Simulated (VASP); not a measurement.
Input of a VASP 6.6.1 run:

Contents of INCAR:

```
SYSTEM = AlP
PREC     = Accurate       ! precision mode
ENCUT    = 450            ! plane-wave cutoff, eV
EDIFF    = 1E-7           ! SCF threshold, eV
ISMEAR   = 0              ! smearing method
SIGMA    = 0.01           ! smearing width, eV
LREAL    = .False.        ! projectors in reciprocal space
LASPH    = .True.         ! aspherical terms in the spheres
NELM     = 120            ! most SCF steps
ALGO     = Normal         ! electronic algorithm
ISIF     = 2              ! what is computed and relaxed
LWAVE    = .False.        ! write WAVECAR
LCHARG   = .False.        ! write CHGCAR
GGA      = CA             ! functional
IBRION   = 2              ! ionic algorithm
NSW      = 50             ! ionic steps
EDIFFG   = -0.002         ! ionic threshold
GGA_COMPAT= .False.      
NELMIN   = 4
```

The input KPOINTS:

```
regular mesh
0
Gamma
  8 8 8
  0 0 0
```

Contents of POSCAR:

```
AlP
1.0
   -0.0135846297      2.7101336234      2.7101336234
    2.7101336234     -0.0135846297      2.7101336234
    2.7101336234      2.7101336234     -0.0135846297
Al P
1 1
Direct
    0.0000000000      0.0000000000      0.0000000000
    0.7500000000      0.7500000000      0.7500000000
```

Potentials or basis: VASP PAW LDA potentials, release 64 (Al, P).

Launch:

```console
$ cat potpaw_LDA.64/Al/POTCAR potpaw_LDA.64/P/POTCAR > POTCAR
$ mpirun -np 1 vasp_std > vasp.out
```

Q: What does it give for the energy gained by relaxing?

A: 0.1 meV/atom.

Q: What does it give for the band gap on the k mesh?

A: 1.37 eV (least direct gap 3.19 eV).

Stress tensor (GPa, compression positive):
```
0.06 0.31 0.31
0.31 0.06 0.31
0.31 0.31 0.06
```

Caveat: the cell differs from its parent crystal (equal xy, yz and zx engineering shears of -0.5 %). A k mesh can miss the band edges.

The LDA relaxation behind this (2 atoms in its input) took 21 s (wall time) on one MPI rank of Intel Xeon 8259CL. The host was shared with other jobs, which can slow a run.
